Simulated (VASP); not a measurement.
## Tl: single point with LDA

Crystal: Tl.

```
Tl
1.0
     3.22942    0.00000    0.00000
    -1.61471    2.79676    0.00000
     0.00000    0.00000    3.05113
Tl
1
Direct
  0.00000 0.00000 0.00000
```

This isn't the form of Tl at room conditions, which is hcp.

| Quantity | Value |
| --- | --- |
| Program | VASP 6.6.1 |
| Task | single point |
| Functional | LDA |
| Potentials or basis | VASP PAW LDA potentials, release 64 (Tl_d) |
| Cutoff | 520 eV |
| k mesh | 14 × 14 × 13 |
| Occupations | fermi-dirac, width 0.05 eV |
| Spin | no spin polarisation |

```json
{
  "Pressure": "1.3 GPa",
  "Band gap on the k mesh": "zero (an odd number of electrons rules out a gap without spin polarisation)"
}
```

Levels at points of the mesh, in eV from the Fermi level:
| k point | band 5 | band 6 | band 7 | band 8 | band 9 | band 10 |
| --- | --- | --- | --- | --- | --- | --- |
| (0.00, 0.00, 0.00) | -11.15 | -10.57 | 7.13 | 9.60 | 9.60 | 11.16 |
| (0.50, 0.00, 0.00) | -11.06 | -5.64 | -3.30 | 5.28 | 9.77 | 11.48 |

Wall time 11 s on 1 thread of Intel Xeon 8481C, on a shared host, peak memory 0.16 GiB.

Caveat: spin-orbit coupling is left out, which moves the levels of the heavy elements.
